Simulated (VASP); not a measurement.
# Nb (Im-3m) in VASP: single point with HSE06

Aim: the single point of Nb with HSE06.

Everything below comes from runs of VASP 6.6.1. Logs are shortened: lines on timing, memory, paths and dates and some standing lists are left out, and cuts for length are marked.

## Step 1: The cell of the first run

It takes space group Im-3m (No. 229, cubic). Conventional cell: a = 3.272 Å, b = 3.272 Å, c = 3.272 Å, α = 90.00°, β = 90.00°, γ = 90.00°. Nb (site symmetry m-3m) has 14 Nb at 2.83 to 3.27 Å within 3.7 Å.

## Step 2: Single point, HSE06

Contents of POSCAR:

```
Nb
1.0
   -1.6360340000      1.6360340000      1.6360340000
    1.6360340000     -1.6360340000      1.6360340000
    1.6360340000      1.6360340000     -1.6360340000
Nb
1
Direct
    0.0000000000      0.0000000000      0.0000000000
```

Contents of INCAR.step1:

```
  PREC = Accurate
  ENCUT = 520
  EDIFF = 1E-5
  ISMEAR = -1
  SIGMA = 0.05
  LREAL = False
  LASPH = True
  NELM = 100
  ALGO = Normal
  ISIF = 2
  LWAVE = True
  GGA = PE
  NBANDS = 12
  KPAR = 4
```

Contents of INCAR.step2:

```
  PREC = Accurate
  ENCUT = 520
  EDIFF = 1E-7
  ISMEAR = -1
  SIGMA = 0.05
  LREAL = False
  LASPH = True
  NELM = 100
  ALGO = Normal
  ISIF = 2
  LWAVE = False
  LCHARG = True
  GGA = PE
  LHFCALC = True
  HFSCREEN = 0.2079
  PRECFOCK = Normal
  LVHAR = True
  ISTART = 1
  NBANDS = 12
  KPAR = 4
```

Contents of KPOINTS:

```
Automatic mesh
0
Gamma
  11 11 11
```

Potentials or basis: VASP PAW PBE potentials, release 64 (Nb_sv).

The run is started by

```console
$ cat potpaw_PBE.64/Nb_sv/POTCAR > POTCAR
$ cp INCAR.step1 INCAR
$ mpirun -np 4 vasp_std > vasp.out
$ cp INCAR.step2 INCAR
$ mpirun -np 4 vasp_std > vasp.out
```

OUTCAR:

```text
PREC = Accurate
   ENCUT = 520
   EDIFF = 1E-7
   ISMEAR = -1
   LREAL = False
   LASPH = True
   NELM = 100
   ISIF = 2
   GGA = PE
   LHFCALC = True
   HFSCREEN = 0.2079
   PRECFOCK = Normal
   ISTART = 1

 ion  position               nearest neighbor table
   1  0.000  0.000  0.000-

  LATTYP: Found a body centered cubic cell.
 ALAT       =     3.2720680000

  Lattice vectors:

 A1 = (  -1.6360340000,   1.6360340000,   1.6360340000)
 A2 = (   1.6360340000,  -1.6360340000,   1.6360340000)
 A3 = (   1.6360340000,   1.6360340000,  -1.6360340000)

Analysis of symmetry for initial positions (statically):
=====================================================================
 Subroutine PRICEL returns:
 Original cell was already a primitive cell.

 Routine SETGRP: Setting up the symmetry group for a
 body centered cubic supercell.

 Subroutine GETGRP returns: Found 48 space group operations
 (whereof 48 operations were pure point group operations)
 out of a pool of 48 trial point group operations.

The static configuration has the point symmetry O_h .

Analysis of symmetry for dynamics (positions and initial velocities):
=====================================================================
 Subroutine PRICEL returns:
 Original cell was already a primitive cell.

 Routine SETGRP: Setting up the symmetry group for a
 body centered cubic supercell.

 Subroutine GETGRP returns: Found 48 space group operations
 (whereof 48 operations were pure point group operations)
 out of a pool of 48 trial point group operations.

The dynamic configuration has the point symmetry O_h .

 Subroutine INISYM returns: Found 48 space group operations
 (whereof 48 operations are pure point group operations),
 and found     1 'primitive' translations

----------------------------------------------------------------------------------------

                                     Primitive cell

  volume of cell :      17.5161

  direct lattice vectors                    reciprocal lattice vectors
    -1.636034000  1.636034000  1.636034000     0.000000000  0.305617120  0.305617120
     1.636034000 -1.636034000  1.636034000     0.305617120  0.000000000  0.305617120
     1.636034000  1.636034000 -1.636034000     0.305617120  0.305617120  0.000000000

  length of vectors
     2.833694011  2.833694011  2.833694011     0.432207877  0.432207877  0.432207877

  position of ions in fractional coordinates (direct lattice)
     0.000000000  0.000000000  0.000000000

  ion indices of the primitive-cell ions
   primitive index   ion index
                 1           1

----------------------------------------------------------------------------------------

 KPOINTS: Automatic mesh

Automatic generation of k-mesh.
 Grid dimensions read from file:
 generate k-points for:   11   11   11

 Generating k-lattice:

  Cartesian coordinates                     Fractional coordinates (reciprocal lattice)
     0.000000000  0.027783375  0.027783375     0.090909091  0.000000000  0.000000000
     0.027783375  0.000000000  0.027783375     0.000000000  0.090909091  0.000000000
     0.027783375  0.027783375  0.000000000     0.000000000  0.000000000  0.090909091

  Length of vectors
     0.039291625  0.039291625  0.039291625

  Shift w.r.t. Gamma in fractional coordinates (k-lattice)
     0.000000000  0.000000000  0.000000000

 Subroutine IBZKPT returns following result:
 ===========================================

 Found     56 irreducible k-points:

 Following reciprocal coordinates:
            Coordinates               Weight
  0.000000  0.000000  0.000000      1.000000
  0.090909  0.000000  0.000000     12.000000
  0.181818  0.000000  0.000000     12.000000
  0.272727  0.000000  0.000000     12.000000
  0.363636  0.000000  0.000000     12.000000
  0.454545  0.000000  0.000000     12.000000
[... 16 lines left out ...]
  0.272727  0.181818  0.090909     48.000000
  0.363636  0.181818  0.090909     24.000000
 [... further k-points ...]
   k-points           NKPTS =     56   k-points in BZ     NKDIM =   1331   number of bands    NBANDS=     12
   number of dos      NEDOS =    301   number of ions     NIONS =      1
   total plane-waves  NPLWV =  13824
   dimension x,y,z NGX =    24 NGY =   24 NGZ =   24
   dimension x,y,z NGXF=    48 NGYF=   48 NGZF=   48
   ions per type =               1
   NGX,Y,Z   is equivalent  to a cutoff of  14.08, 14.08, 14.08 a.u.
   NGXF,Y,Z  is equivalent  to a cutoff of  28.16, 28.16, 28.16 a.u.
 SYSTEM =  unknown system
   PREC   = accura    normal or accurate (medium, high low for compatibility)
   ISTART =      1    job   : 0-new  1-cont  2-samecut
   ICHARG =      0    charge: 1-file 2-atom 10-const
   ISPIN  =      1    spin polarized calculation?
   LNONCOLLINEAR =      F non collinear calculations
   LSORBIT =      F    spin-orbit coupling
   LASPH  =      T    aspherical Exc in radial PAW
   ENCUT  =  520.0 eV  38.22 Ry    6.18 a.u.   5.27  5.27  5.27*2*pi/ulx,y,z
   NELM   =    100;   NELMIN=  2; NELMDL=  0     # of ELM steps
   EDIFF  = 0.1E-06   stopping-criterion for ELM
   LREAL  =      F    real-space projection
   EDIFFG = 0.1E-05   stopping-criterion for IOM
   NSW    =      0    number of steps for IOM
   IBRION =     -1    ionic relax: 0-MD 1-quasi-New 2-CG
   NFREE  =      0    steps in history (QN), initial steepest desc. (CG)
   ISIF   =      2    stress and relaxation
   ISYM   =      3    0-nonsym 1-usesym 2-fastsym
   POTIM  = 0.5000    time-step for ionic-motion
   TEBEG  =    0.0;   TEEND  =   0.0 temperature during run
   PSTRESS=    0.0 pullay stress
   NELECT =      13.0000    total number of electrons
   NUPDOWN=      -1.0000    fix difference up-down
   EMIN   =  10.00;   EMAX   =-10.00  energy-range for DOS
   EFERMI =   0.00;   METHOD = LEGACY
   ISMEAR =    -1;   SIGMA  =   0.05  broadening in eV -4-tet -1-fermi 0-gaus
   EFERMI_NEDOS =   21; number of points for ismear=-14 and -15
   IALGO  =     38    algorithm
   IMIX   =      1    mixing-type and parameters
     AMIX     =   0.40;   BMIX     =  1.00
     AMIX_MAG =   1.60;   BMIX_MAG =  1.00
  volume/ion in A,a.u.               =      17.52       118.20
  Fermi-wavevector in a.u.,A,eV,Ry     =   1.482212  2.800974 29.891348  2.196952
  Thomas-Fermi vector in A             =   2.596026
   LORBIT       =      0    0 simple, 1 ext, 2 COOP (PROOUT), +10 PAW based schemes
   GGA     = PE    functional components
   LHFCALC =     T    Hartree Fock is set to
   PRECFOCK=normal    Normal, Fast or Accurate (Low or Medium for compatibility)
   ENCUT4O =  -1.0   cutoff for four orbital integrals eV
   NKREDX  =     1    reduce k-point grid by
   NKREDY  =     1    reduce k-point grid by
   NKREDZ  =     1    reduce k-point grid by
   AEXX    =    0.2500 exact exchange contribution
   HFSCREEN=    0.2079 screening length (either q_TF or 0.3 A-1)
   HFSCREENC=   0.2079 screening length for correlation (either q_TF or 0.3 A-1)
   ENCUTFOCK=  -1.0 apply spherical cutoff to Coloumb kernel
   IVDW    =     0    specifies the selected vdW correction
   LEPSILON=     F    determine dielectric tensor
   LRPA    =     F    only Hartree local field effects (RPA)
 non-spin polarized calculation
  energy-cutoff  :      520.00
  volume of cell :       17.52
 maximum number of plane-waves:       482
 NGX is ok and might be reduce to    24

 number of electron      13.0000001 magnetization

 Free energy of the ion-electron system (eV)
  ---------------------------------------------------
  ext. energy  EPLUGINS =         0.00000000
  ---------------------------------------------------
  free energy    TOTEN  =       -11.82789924 eV

  energy without entropy =      -11.81870247  energy(sigma->0) =      -11.82330085

 E-fermi :  11.4060     XC(G=0): -10.3483

 val. band max:       11.3753566203   @ k =  -0.1818   0.2727   0.0909
 cond. band min:      11.4494692132   @ k =   0.0909   0.0909   0.0000
 fundamental gap:      0.0741125929
 Fermi energy:        11.4060301614

 k-point     1 :       0.0000    0.0000    0.0000
  band No.  band energies     occupation
      1     -46.7781      2.00000
      2     -20.5000      2.00000
      3     -20.4999      2.00000
      4     -20.4999      2.00000
      5       4.4389      2.00000
      6      12.1123      0.00000
      7      12.1123      0.00000
      8      12.1123      0.00000
      9      15.6281      0.00000
     10      15.6281      0.00000
     11      26.6283      0.00000
     12      26.6283      0.00000

 k-point     2 :       0.0909    0.0000    0.0000
  band No.  band energies     occupation
      1     -46.7542      2.00000
      2     -20.6443      2.00000
      3     -20.5417      2.00000
      4     -20.5006      2.00000
      5       4.8326      2.00000
      6      11.8273      0.00044
      7      12.0078      0.00001
      8      12.4828      0.00000
      9      15.2587      0.00000
     10      15.6141      0.00000
     11      26.9360      0.00000
     12      27.2767      0.00000

 k-point     3 :       0.1818    0.0000    0.0000
  band No.  band energies     occupation
      1     -46.6896      2.00000
      2     -21.0198      2.00000
      3     -20.6520      2.00000
      4     -20.5025      2.00000
      5       5.8550      2.00000
      6      11.1393      1.99041
      7      11.5912      0.04808
      8      13.5543      0.00000
      9      14.8760      0.00000
     10      15.6318      0.00000
     11      27.3615      0.00000
     12      28.9978      0.00000
[... 286 lines left out ...]
 k-point    23 :       0.2727    0.1818    0.0909
  band No.  band energies     occupation
      1     -46.4699      2.00000
      2     -21.8714      2.00000
      3     -21.1414      2.00000
      4     -20.7608      2.00000
      5       8.6094      2.00000
      6       9.5161      2.00000
      7      11.0130      1.99923
      8      15.8698      0.00000
      9      16.4226      0.00000
     10      20.8205      0.00000
     11      24.3283      0.00000
     12      26.0085      0.00000

 k-point    24 :       0.3636    0.1818    0.0909
  band No.  band energies     occupation
      1     -46.4521      2.00000
      2     -21.8799      2.00000
      3     -21.2493      2.00000
      4     -20.7728      2.00000
      5       8.4896      2.00000
      6       9.4400      2.00000
      7      11.6516      0.01462
      8      16.0222      0.00000
      9      16.4869      0.00000
     10      21.7557      0.00000
     11      23.2249      0.00000
     12      25.3805      0.00000

 [... further k-points ...]

------------------------ aborting loop because EDIFF is reached ----------------------------------------

  FORCE on cell =-STRESS in cart. coord.  units (eV):
  Direction    XX          YY          ZZ          XY          YZ          ZX
  --------------------------------------------------------------------------------------
  -------------------------------------------------------------------------------------
  Total        0.3893019      0.3893019      0.3893019     -0.0000000      0.0000000     -0.0000000
  in kB       35.6090274     35.6090274     35.6090274     -0.0000000      0.0000000     -0.0000000
  external PRESSURE =      35.6090274 kB  Pullay stress =       0.0000000 kB

 VOLUME and BASIS-vectors are now :
 -----------------------------------------------------------------------------
  energy-cutoff  :      520.00
  volume of cell :       17.52
      direct lattice vectors                 reciprocal lattice vectors
    -1.636034000  1.636034000  1.636034000     0.000000000  0.305617120  0.305617120
     1.636034000 -1.636034000  1.636034000     0.305617120  0.000000000  0.305617120
     1.636034000  1.636034000 -1.636034000     0.305617120  0.305617120  0.000000000

 POSITION                                       TOTAL-FORCE (eV/Angst)
 -----------------------------------------------------------------------------------
      0.00000      0.00000      0.00000         0.000000      0.000000     -0.000000
 -----------------------------------------------------------------------------------
    total drift:                               -0.000000      0.000000     -0.000000

  FREE ENERGIE OF THE ION-ELECTRON SYSTEM (eV)
  ---------------------------------------------------
  free  energy   TOTEN  =       -11.8278992406 eV

  energy  without entropy=      -11.8187024681  energy(sigma->0) =      -11.82330085
```

Run time: 78 min. Hardware: 4 MPI ranks of Intel Xeon Platinum 8259CL at 2.50GHz (Skylake/Cascade Lake), shared host; peak memory 0.27 GiB.

What came out:

| Quantity | Value |
| --- | --- |
| Free energy | -11.8279 eV |
| Pressure | 3.6 GPa |
| Band gap on the k mesh | zero (an odd number of electrons rules out a gap without spin polarisation) |

Levels at points of the mesh, in eV from the Fermi level:
```
           k point  band 3  band 4  band 5  band 6  band 7  band 8  band 9  band 10
(0.00, 0.00, 0.00)  -31.91  -31.91   -6.97    0.71    0.71    0.71    4.22     4.22
```

Caveat: the cell stands under pressure; the PAW data sets were made with another functional, which shifts forces and pressure a little.

The gap in the log of VASP goes by the Fermi energy; the results here count the filled bands.